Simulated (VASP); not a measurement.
# InP (R3m) in VASP: a series of runs

The runs below take InP through single point, with r2SCAN.

Program: VASP 6.6.1. These are calculated values, not measurements. Logs are shortened: lines on timing, memory, paths and dates and some standing lists are left out, and cuts for length are marked.

## (1) The cell of the first run

It takes space group R3m (No. 160, trigonal). The conventional cell has a = 4.136 Å, b = 4.136 Å, c = 10.288 Å, α = 90.00°, β = 90.00°, γ = 120.00°. Within 3.4 Å of In (site symmetry 3m) lie 4 P at 2.54 to 2.55 Å. P (site symmetry 3m) has 4 In at 2.54 to 2.55 Å within 3.4 Å.

## (2) Single point, r2SCAN, non-collinear spin, zero start, spin-orbit coupling (epitaxial 111 strain -1.0%)

Input file POSCAR:

```
InP
1.0
    0.0304948676      2.9547446261      2.9547446261
    2.9547446261      0.0304948676      2.9547446261
    2.9547446261      2.9547446261      0.0304948676
In P
1 1
Direct
    0.0008707381      0.0008707381      0.0008707381
    0.2491292619      0.2491292619      0.2491292619
```

Input file INCAR.step1:

```
  ALGO = Normal
  EDIFF = 1E-4
  ENCUT = 520
  GGA = PE
  GGA_COMPAT = False
  ISMEAR = -1
  LASPH = True
  LCHARG = False
  LNONCOLLINEAR = True
  LREAL = False
  LSORBIT = True
  LWAVE = True
  MAGMOM = 0 0 0 0 0 0
  NBANDS = 30
  NELM = 150
  PREC = Accurate
  SIGMA = 0.02
```

Input file INCAR.step2:

```
  ALGO = Normal
  EDIFF = 1E-6
  ENCUT = 520
  GGA_COMPAT = False
  ISIF = 2
  ISMEAR = -1
  ISTART = 1
  LASPH = True
  LCHARG = False
  LMIXTAU = True
  LNONCOLLINEAR = True
  LORBIT = 11
  LORBMOM = True
  LREAL = False
  LSORBIT = True
  LWAVE = False
  MAGMOM = 0 0 0 0 0 0
  METAGGA = R2SCAN
  NBANDS = 30
  NELM = 150
  PREC = Accurate
  SIGMA = 0.02
```

Input file KPOINTS:

```
k-points
0
Gamma
  8 8 8
```

Potentials or basis: VASP PAW PBE potentials, release 64 (In_d, P).

Run with:

```bash
$ cat potpaw_PBE.64/In_d/POTCAR potpaw_PBE.64/P/POTCAR > POTCAR
$ cp INCAR.step1 INCAR
$ mpirun -np 1 vasp_ncl > vasp.out
$ cp INCAR.step2 INCAR
$ mpirun -np 1 vasp_ncl > vasp.out
```

OUTCAR:

```text
EDIFF = 1E-6
   ENCUT = 520
   ISIF = 2
   ISMEAR = -1
   ISTART = 1
   LASPH = True
   LNONCOLLINEAR = True
   LORBIT = 11
   LREAL = False
   LSORBIT = True
   METAGGA = R2SCAN
   NELM = 150
   PREC = Accurate

 ion  position               nearest neighbor table
   1  0.001  0.001  0.001-   2 2.54   2 2.54   2 2.54   2 2.55
   2  0.249  0.249  0.249-   1 2.54   1 2.54   1 2.54   1 2.55

  LATTYP: Found a trigonal (rhomboedric) cell.
 ALAT       =     4.1787511948
 COS(alpha) =     0.5102934669

  Lattice vectors:

 A1 = (   0.0304948676,   2.9547446261,   2.9547446261)
 A2 = (   2.9547446261,   0.0304948676,   2.9547446261)
 A3 = (   2.9547446261,   2.9547446261,   0.0304948676)

Analysis of symmetry for initial positions (statically):
=====================================================================
 Subroutine PRICEL returns:
 Original cell was already a primitive cell.

 Routine SETGRP: Setting up the symmetry group for a
 trigonal (rhombohedral) supercell.

 Subroutine GETGRP returns: Found  6 space group operations
 (whereof  6 operations were pure point group operations)
 out of a pool of 12 trial point group operations.

The static configuration has the point symmetry C_3v.

Analysis of symmetry for dynamics (positions and initial velocities):
=====================================================================
 Subroutine PRICEL returns:
 Original cell was already a primitive cell.

 Routine SETGRP: Setting up the symmetry group for a
 trigonal (rhombohedral) supercell.

 Subroutine GETGRP returns: Found  6 space group operations
 (whereof  6 operations were pure point group operations)
 out of a pool of 12 trial point group operations.

The dynamic configuration has the point symmetry C_3v.

Analysis of structural, dynamic, and magnetic symmetry:
=====================================================================
 Subroutine PRICEL returns:
 Original cell was already a primitive cell.

 Routine SETGRP: Setting up the symmetry group for a
 trigonal (rhombohedral) supercell.

 Subroutine GETGRP returns: Found  6 space group operations
 (whereof  6 operations were pure point group operations)
 out of a pool of 12 trial point group operations.

The overall configuration has the point symmetry C_3v.

[... 968 lines left out ...]
      0.00517      0.00517      0.00517        -0.000999     -0.000999     -0.000999
      1.47982      1.47982      1.47982         0.000999      0.000999      0.000999
 -----------------------------------------------------------------------------------
    total drift:                               -0.000251     -0.000251     -0.000251

  FREE ENERGIE OF THE ION-ELECTRON SYSTEM (eV)
  ---------------------------------------------------
  free  energy   TOTEN  =       -32.3270698744 eV

  energy  without entropy=      -32.3270698744  energy(sigma->0) =      -32.32706987

 orbital moment (x)

 # of ion     p       d       tot
 ----------------------------------------
  1         0.000  -0.000  -0.000
  2        -0.000   0.000  -0.000
 ----------------------------------------
           -0.000  -0.000  -0.000

 orbital moment (y)

 # of ion     p       d       tot
 ----------------------------------------
  1         0.000   0.000   0.000
  2         0.000   0.000   0.000
 ----------------------------------------
            0.000   0.000   0.000

 orbital moment (z)

 # of ion     p       d       tot
 ----------------------------------------
  1         0.000   0.000   0.000
  2         0.000   0.000   0.000
 ----------------------------------------
            0.000   0.000   0.000

 Spin-Orbit-Coupling matrix elements

 Ion:    1  E_soc:     -0.0676494
 l=   1
     0.0000000    -0.0049737    -0.0049737
    -0.0049737     0.0000000    -0.0049737
    -0.0049737    -0.0049737     0.0000000
 l=   2
     0.0000000    -0.0012917     0.0000000    -0.0012917    -0.0050094
    -0.0012917     0.0000000    -0.0037571    -0.0012917    -0.0012524
     0.0000000    -0.0037571     0.0000000    -0.0037571     0.0000000
    -0.0012917    -0.0012917    -0.0037571     0.0000000    -0.0012524
    -0.0050094    -0.0012524     0.0000000    -0.0012524     0.0000000
 l=   3
     0.0000000     0.0000000     0.0000000     0.0000000     0.0000000     0.0000000     0.0000000
     0.0000000     0.0000000     0.0000000     0.0000000     0.0000000     0.0000000     0.0000000
     0.0000000     0.0000000     0.0000000     0.0000000     0.0000000     0.0000000     0.0000000
     0.0000000     0.0000000     0.0000000     0.0000000     0.0000000     0.0000000     0.0000000
     0.0000000     0.0000000     0.0000000     0.0000000     0.0000000     0.0000000     0.0000000
     0.0000000     0.0000000     0.0000000     0.0000000     0.0000000     0.0000000     0.0000000
     0.0000000     0.0000000     0.0000000     0.0000000     0.0000000     0.0000000     0.0000000

 Ion:    2  E_soc:     -0.0010333
 l=   1
     0.0000000    -0.0001722    -0.0001722
    -0.0001722     0.0000000    -0.0001722
    -0.0001722    -0.0001722     0.0000000
 l=   2
     0.0000000     0.0000000     0.0000000     0.0000000     0.0000000
     0.0000000     0.0000000     0.0000000     0.0000000     0.0000000
     0.0000000     0.0000000     0.0000000     0.0000000     0.0000000
     0.0000000     0.0000000     0.0000000     0.0000000     0.0000000
     0.0000000     0.0000000     0.0000000     0.0000000     0.0000000
 l=   3
     0.0000000     0.0000000     0.0000000     0.0000000     0.0000000     0.0000000     0.0000000
     0.0000000     0.0000000     0.0000000     0.0000000     0.0000000     0.0000000     0.0000000
     0.0000000     0.0000000     0.0000000     0.0000000     0.0000000     0.0000000     0.0000000
     0.0000000     0.0000000     0.0000000     0.0000000     0.0000000     0.0000000     0.0000000
     0.0000000     0.0000000     0.0000000     0.0000000     0.0000000     0.0000000     0.0000000
     0.0000000     0.0000000     0.0000000     0.0000000     0.0000000     0.0000000     0.0000000
     0.0000000     0.0000000     0.0000000     0.0000000     0.0000000     0.0000000     0.0000000

 total charge

# of ion       s       p       d       tot
------------------------------------------
    1        0.816   0.796   9.902  11.515
    2        1.017   1.512   0.000   2.530
--------------------------------------------------
tot          1.834   2.308   9.902  14.045

 magnetization (x)

# of ion       s       p       d       tot
------------------------------------------
    1       -0.000   0.000  -0.000   0.000
    2       -0.000   0.000   0.000  -0.000
--------------------------------------------------
tot         -0.000   0.000  -0.000  -0.000

 magnetization (y)

# of ion       s       p       d       tot
------------------------------------------
    1        0.000   0.000   0.000   0.000
    2        0.000  -0.000   0.000  -0.000
--------------------------------------------------
tot          0.000  -0.000   0.000  -0.000

 magnetization (z)

# of ion       s       p       d       tot
------------------------------------------
    1        0.000   0.000  -0.000   0.000
    2        0.000   0.000   0.000   0.000
--------------------------------------------------
tot          0.000   0.000  -0.000   0.000
```

OSZICAR.step1:

```text
N       E                     dE             d eps       ncg     rms          rms(c)
DAV:   1     0.158254534188E+03    0.15825E+03   -0.79618E+03  7256   0.136E+03
DAV:   2     0.918658155693E+01   -0.14907E+03   -0.14191E+03  7268   0.367E+02
DAV:   3    -0.801752170598E+01   -0.17204E+02   -0.16897E+02  8712   0.129E+02
DAV:   4    -0.879787081517E+01   -0.78035E+00   -0.77825E+00  8718   0.275E+01
DAV:   5    -0.883946577201E+01   -0.41595E-01   -0.41588E-01 10964   0.603E+00    0.567E+00
DAV:   6    -0.844497180558E+01    0.39449E+00   -0.53131E-01 10362   0.139E+01    0.331E+00
DAV:   7    -0.842287936421E+01    0.22092E-01   -0.25241E-01 11204   0.368E+00    0.140E+00
DAV:   8    -0.842217062836E+01    0.70874E-03   -0.18185E-02 11084   0.190E+00    0.784E-01
DAV:   9    -0.842287869692E+01   -0.70807E-03   -0.20495E-03  8256   0.313E-01    0.202E-01
DAV:  10    -0.842297593931E+01   -0.97242E-04   -0.97797E-04 10266   0.570E-01
   1 F= -.84229759E+01 E0= -.84229759E+01  d E =-.115542E-08  mag=    -0.0000     0.0000     0.0000
```

Run time: 11 min. Hardware: 1 thread of Intel Xeon 6975P-C (Granite Rapids), shared host; peak memory 0.53 GiB.

Results:

* Free energy: -32.3271 eV
* Pressure: 0.8 GPa
* Net moment: 0.00 μB per cell
* Valence electrons inside the program's atomic spheres: In 11.52; P 2.53

Moments on the atoms (μB; x, y, z):
```
In  0.00 0.00 0.00
P   0.00 0.00 0.00
```

Caveat: the cell differs from its parent crystal (epitaxial 111 strain -1.0%); the PAW data sets were made with another functional, which shifts forces and pressure a little.

(Part 1 of 2 ends here.)
